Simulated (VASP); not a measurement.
# GaN (P6_3mc) in VASP: relaxation of cell and atoms with PBE

Aim: the relaxation of cell and atoms of GaN with PBE.

Everything below comes from runs of VASP 6.6.1. Logs are shortened: lines on timing, memory, paths and dates and some standing lists are left out, and cuts for length are marked.

## 1. The cell of the first run

The structure is hexagonal, space group P6_3mc (No. 186). Conventional cell: a = 3.180 Å, b = 3.180 Å, c = 5.166 Å, α = 90.00°, β = 90.00°, γ = 120.00°. Ga (site symmetry 3m) has 4 N at 1.94 to 1.95 Å within 2.6 Å. N (site symmetry 3m) has 4 Ga at 1.94 to 1.95 Å within 2.6 Å.

## 2. Relaxation of cell and atoms, PBE

Contents of INCAR:

```
SYSTEM = GaN
PREC     = Accurate       ! precision mode
ENCUT    = 600            ! plane-wave cutoff, eV
EDIFF    = 1E-7           ! SCF threshold, eV
ISMEAR   = 0              ! smearing method
SIGMA    = 0.01           ! smearing width, eV
LREAL    = .FALSE.        ! projectors in reciprocal space
LASPH    = .TRUE.         ! aspherical terms in the spheres
NELM     = 120            ! most SCF steps
ALGO     = Normal         ! electronic algorithm
ISIF     = 3              ! what is computed and relaxed
LWAVE    = .FALSE.        ! write WAVECAR
LCHARG   = .FALSE.        ! write CHGCAR
GGA      = PE             ! functional
IBRION   = 2              ! ionic algorithm
NSW      = 50             ! ionic steps
EDIFFG   = -0.01          ! ionic threshold
GGA_COMPAT= .FALSE.      
NELMIN   = 4
```

Contents of KPOINTS:

```
regular mesh
0
G
  6 6 3
  0 0 0
```

Contents of POSCAR:

```
GaN
1.0
    3.1800000000      0.0000000000      0.0000000000
   -1.5900000000      2.7539610000      0.0000000000
    0.0000000000      0.0000000000      5.1660000000
Ga N
2 2
Direct
    0.3333333333      0.6666666667      0.0000000000
    0.6666666667      0.3333333333      0.5000000000
    0.3333333333      0.6666666667      0.3750000000
    0.6666666667      0.3333333333      0.8750000000
```

Potentials or basis: VASP PAW PBE potentials, release 64 (Ga_d, N).

Started as:

```bash
> cat potpaw_PBE.64/Ga_d/POTCAR potpaw_PBE.64/N/POTCAR > POTCAR
> mpirun -np 1 vasp_std > vasp.out
```

OUTCAR:

```text
SYSTEM = GaN
   PREC = Accurate
   ENCUT = 600
   EDIFF = 1E-7
   ISMEAR = 0
   LREAL = .FALSE.
   LASPH = .TRUE.
   NELM = 120
   ISIF = 3
   GGA = PE
   IBRION = 2
   NSW = 50
   EDIFFG = -0.01
   NELMIN = 4

 ion  position               nearest neighbor table
   1  0.333  0.667  0.000-   3 1.94   4 1.95   4 1.95   4 1.95
   2  0.667  0.333  0.500-   4 1.94   3 1.95   3 1.95   3 1.95
   3  0.333  0.667  0.375-   1 1.94   2 1.95   2 1.95   2 1.95
   4  0.667  0.333  0.875-   2 1.94   1 1.95   1 1.95   1 1.95

  LATTYP: Found a hexagonal cell.
 ALAT       =     3.1800000000
 C/A-ratio  =     1.6245283019

  Lattice vectors:

 A1 = (   3.1800000000,   0.0000000000,   0.0000000000)
 A2 = (  -1.5900000000,   2.7539610000,   0.0000000000)
 A3 = (   0.0000000000,   0.0000000000,   5.1660000000)

Analysis of symmetry for initial positions (statically):
=====================================================================
 Subroutine PRICEL returns:
 Original cell was already a primitive cell.

 Routine SETGRP: Setting up the symmetry group for a
 hexagonal supercell.

 Subroutine GETGRP returns: Found 12 space group operations
 (whereof  6 operations were pure point group operations)
 out of a pool of 24 trial point group operations.

The static configuration has the point symmetry C_3v.
 The point group associated with its full space group is C_6v.

Analysis of symmetry for dynamics (positions and initial velocities):
=====================================================================
 Subroutine PRICEL returns:
 Original cell was already a primitive cell.

 Routine SETGRP: Setting up the symmetry group for a
 hexagonal supercell.

 Subroutine GETGRP returns: Found 12 space group operations
 (whereof  6 operations were pure point group operations)
 out of a pool of 24 trial point group operations.

The dynamic configuration has the point symmetry C_3v.
 The point group associated with its full space group is C_6v.

 Subroutine INISYM returns: Found 12 space group operations
 (whereof  6 operations are pure point group operations),
 and found     1 'primitive' translations

----------------------------------------------------------------------------------------

                                     Primitive cell

  volume of cell :      45.2417

  direct lattice vectors                    reciprocal lattice vectors
     3.180000000  0.000000000  0.000000000     0.314465409  0.181556674  0.000000000
    -1.590000000  2.753961000  0.000000000     0.000000000  0.363113348  0.000000000
[... 68 lines left out ...]
 SYSTEM =  GaN
   PREC   = accura    normal or accurate (medium, high low for compatibility)
   ISTART =      0    job   : 0-new  1-cont  2-samecut
   ICHARG =      2    charge: 1-file 2-atom 10-const
   ISPIN  =      1    spin polarized calculation?
   LNONCOLLINEAR =      F non collinear calculations
   LSORBIT =      F    spin-orbit coupling
   LASPH  =      T    aspherical Exc in radial PAW
   ENCUT  =  600.0 eV  44.10 Ry    6.64 a.u.   6.35  6.35 10.32*2*pi/ulx,y,z
   NELM   =    120;   NELMIN=  4; NELMDL= -5     # of ELM steps
   EDIFF  = 0.1E-06   stopping-criterion for ELM
   LREAL  =      F    real-space projection
   EDIFFG = -.1E-01   stopping-criterion for IOM
   NSW    =     50    number of steps for IOM
   IBRION =      2    ionic relax: 0-MD 1-quasi-New 2-CG
   NFREE  =      1    steps in history (QN), initial steepest desc. (CG)
   ISIF   =      3    stress and relaxation
   ISYM   =      2    0-nonsym 1-usesym 2-fastsym
   POTIM  = 0.5000    time-step for ionic-motion
   TEBEG  =    0.0;   TEEND  =   0.0 temperature during run
   PSTRESS=    0.0 pullay stress
   NELECT =      36.0000    total number of electrons
   NUPDOWN=      -1.0000    fix difference up-down
   EMIN   =  10.00;   EMAX   =-10.00  energy-range for DOS
   EFERMI =   0.00;   METHOD = LEGACY
   ISMEAR =     0;   SIGMA  =   0.01  broadening in eV -4-tet -1-fermi 0-gaus
   EFERMI_NEDOS =   21; number of points for ismear=-14 and -15
   IALGO  =     38    algorithm
   IMIX   =      4    mixing-type and parameters
     AMIX     =   0.40;   BMIX     =  1.00
     AMIX_MAG =   1.60;   BMIX_MAG =  1.00
  volume/ion in A,a.u.               =      11.31        76.33
  Fermi-wavevector in a.u.,A,eV,Ry     =   1.517036  2.866782 31.312425  2.301398
  Thomas-Fermi vector in A             =   2.626345
   LORBIT       =      0    0 simple, 1 ext, 2 COOP (PROOUT), +10 PAW based schemes
   GGA     = PE    functional components
   LHFCALC =     F    Hartree Fock is set to
   AEXX    =    0.0000 exact exchange contribution
   IVDW    =     0    specifies the selected vdW correction
   LEPSILON=     F    determine dielectric tensor
   LRPA    =     F    only Hartree local field effects (RPA)
 conjugate gradient relaxation of ions
 non-spin polarized calculation
 Gauss-broadening in eV      SIGMA  =   0.01
  energy-cutoff  :      600.00
  volume of cell :       45.24
 maximum number of plane-waves:      1521
 NGX is ok and might be reduce to    28

--------------------------------------- Ionic step        1  -------------------------------------------

 number of electron      35.9999995 magnetization

 Free energy of the ion-electron system (eV)
  ---------------------------------------------------
  ext. energy  EPLUGINS =         0.00000000
  ---------------------------------------------------
  free energy    TOTEN  =       -24.28061768 eV

  energy without entropy =      -24.28061768  energy(sigma->0) =      -24.28061768

------------------------ aborting loop because EDIFF is reached ----------------------------------------

  FORCE on cell =-STRESS in cart. coord.  units (eV):
  Direction    XX          YY          ZZ          XY          YZ          ZX
  --------------------------------------------------------------------------------------
  -------------------------------------------------------------------------------------
  Total        1.8174050      1.8174053      2.4199113      0.0000000      0.0000000     -0.0000000
  in kB       64.3610304     64.3610405     85.6980070      0.0000000      0.0000000     -0.0000000
  external PRESSURE =      71.4733593 kB  Pullay stress =       0.0000000 kB
[... 139 lines left out ...]
--------------------------------------- Ionic step        5  -------------------------------------------

 number of electron      36.0000002 magnetization

 Free energy of the ion-electron system (eV)
  ---------------------------------------------------
  ext. energy  EPLUGINS =         0.00000000
  ---------------------------------------------------
  free energy    TOTEN  =       -24.32044730 eV

  energy without entropy =      -24.32044730  energy(sigma->0) =      -24.32044730

 E-fermi :   5.1246     XC(G=0): -11.5197

 val. band max:        5.0257243168   @ k =   0.0000   0.0000   0.0000
 cond. band min:       6.7445174761   @ k =   0.0000   0.0000   0.0000
 fundamental gap:      1.7187931593
 Fermi energy:         5.1245705313

 k-point     1 :       0.0000    0.0000    0.0000
  band No.  band energies     occupation
      1     -10.7215      2.00000
      2      -9.8953      2.00000
      3      -8.4020      2.00000
      4      -8.3870      2.00000
      5      -8.3870      2.00000
      6      -8.3310      2.00000
[... 370 lines left out ...]
  FREE ENERGIE OF THE ION-ELECTRON SYSTEM (eV)
  ---------------------------------------------------
  free  energy   TOTEN  =       -24.3204472983 eV

  energy  without entropy=      -24.3204472983  energy(sigma->0) =      -24.32044730

 reached required accuracy - stopping structural energy minimisation
```

OSZICAR:

```text
N       E                     dE             d eps       ncg     rms          rms(c)
DAV:   1     0.287905286270E+03    0.28791E+03   -0.20535E+04   654   0.332E+03
DAV:   2     0.823912759322E+01   -0.27967E+03   -0.27156E+03   682   0.562E+02
DAV:   3    -0.266615834601E+02   -0.34901E+02   -0.34610E+02   712   0.160E+02
[... 48 lines left out ...]
DAV:   1    -0.243204913199E+02   -0.73970E-04   -0.42669E-03   658   0.534E-01    0.453E-02
DAV:   2    -0.243204653337E+02    0.25986E-04   -0.15047E-04   878   0.176E-01    0.266E-02
DAV:   3    -0.243204465491E+02    0.18785E-04   -0.25848E-05   792   0.786E-02    0.252E-03
DAV:   4    -0.243204473146E+02   -0.76556E-06   -0.85405E-06   660   0.298E-02    0.139E-03
DAV:   5    -0.243204472983E+02    0.16284E-07   -0.20824E-07   534   0.471E-03
   5 F= -.24320447E+02 E0= -.24320447E+02  d E =-.299421E-04
```

CONTCAR:

```text
GaN
   1.00000000000000
     3.2168808021877715   -0.0000000000000000    0.0000000000000000
    -1.6084404010938858    2.7859007191271843    0.0000000000000000
     0.0000000000000000    0.0000000000000000    5.2425268836366081
  Ga              N
     2     2
Direct
     0.3333333332999970    0.6666666667000030    0.9992443029439650
     0.6666666667000030    0.3333333332999970    0.4992443029439650
     0.3333333332999970    0.6666666667000030    0.3757556970560350
     0.6666666667000030    0.3333333332999970    0.8757556970560350

  0.00000000E+00  0.00000000E+00  0.00000000E+00
  0.00000000E+00  0.00000000E+00  0.00000000E+00
  0.00000000E+00  0.00000000E+00  0.00000000E+00
  0.00000000E+00  0.00000000E+00  0.00000000E+00
```

It took 71 s on 1 thread of Intel Xeon 8481C, shared host; peak memory 0.19 GiB.

Results:

```
Free energy                           : -24.3204 eV
Relaxed volume                        : 11.75 Å³/atom
Relaxed cell                          : a = 3.217 Å, b = 3.217 Å, c = 5.243 Å, α = 90.00°, β = 90.00°, γ = 120.00°
Space group after relaxing (to 0.1 Å) : P6_3mc (No. 186)
Energy gained by relaxing             : 10.0 meV/atom
Ionic steps                           : 5
Pressure after relaxing               : 0.1 GPa
Largest force after relaxing          : 0.008 eV/Å
Band gap on the k mesh                : 1.72 eV
```

Forces in eV/Å, atoms in the order of the input:
```
Ga   0.000  0.000 -0.008
Ga   0.000  0.000 -0.008
N    0.000  0.000  0.008
N    0.000  0.000  0.008
```

Step by step:
```csv
step,energy change (eV),largest force (eV/Å),pressure (GPa),volume (Å³)
1,0.0000,0.1338,7.15,45.24
2,-0.0114,0.0618,-5.19,48.63
3,-0.0398,0.0113,-0.01,47.02
4,-0.0398,0.0132,0.13,46.98
5,-0.0398,0.0078,0.12,46.98
```

Final structure:
```cif
data_structure
_symmetry_space_group_name_H-M 'P 1'
_symmetry_Int_Tables_number 1
_cell_length_a 3.2169
_cell_length_b 3.2169
_cell_length_c 5.2425
_cell_angle_alpha 90.000
_cell_angle_beta 90.000
_cell_angle_gamma 120.000
_cell_volume 46.98
loop_
_atom_site_label
_atom_site_type_symbol
_atom_site_fract_x
_atom_site_fract_y
_atom_site_fract_z
_atom_site_occupancy
Ga1 Ga 0.33333 0.66667 0.99924 1
Ga2 Ga 0.66667 0.33333 0.49924 1
N1 N 0.33333 0.66667 0.37576 1
N2 N 0.66667 0.33333 0.87576 1
```
